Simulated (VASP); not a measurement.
Set up this calculation in VASP 6.6.1, as the native input.

- Task: single point
- Functional: LDA
- Potentials or basis: VASP PAW LDA potentials, release 64 (Sr_sv, C)
- Cutoff: 520 eV
- k mesh: 12 × 12 × 12
- Occupations: fermi-dirac, width 0.05 eV
- Spin: no spin polarisation
- Dipole correction: no
- Further INCAR settings: ALGO = Normal; EDIFF = 1e-06; NBANDS = 16

The structure of SrC2 lies in POSCAR:

```
SrC2
1.0
   -1.6948643132      1.6948643132      2.9903036955
    1.6948643132     -1.6948643132      2.9903036955
    1.6948643132      1.6948643132     -2.9903036955
Sr C
1 2
Direct
    0.0000000000      0.0000000000      0.0000000000
    0.3969649386      0.3969649386      0.0000000000
    0.6030350614      0.6030350614      0.0000000000
```

These files were run (other wordings do the same):

INCAR

```
  PREC = Accurate
  ENCUT = 520
  EDIFF = 1E-6
  ISMEAR = -1
  SIGMA = 0.05
  LREAL = F
  LASPH = T
  NELM = 60
  ALGO = Normal
  ISIF = 2
  LWAVE = F
  LCHARG = T
  GGA = CA
  LELF = T
  LVHAR = T
  NBANDS = 16
```

KPOINTS

```
Automatic mesh
0
Gamma
  12 12 12
```

Potentials or basis: VASP PAW LDA potentials, release 64 (Sr_sv, C).

Launch:

```bash
$ cat potpaw_LDA.64/Sr_sv/POTCAR potpaw_LDA.64/C/POTCAR > POTCAR
$ mpirun -np 1 vasp_std > vasp.out
```

It gave:

* Pressure: 64.4 GPa
* Largest force: 0.133 eV/Å
* Band gap on the k mesh: zero (bands 9 and 10 overlap by 0.87 eV)

Caveat: the cell stands under pressure.

Run time: 67 s on 1 thread of Intel(R) Xeon(R) Platinum 8488C (Sapphire Rapids) (shared host), peak memory 0.22 GiB.
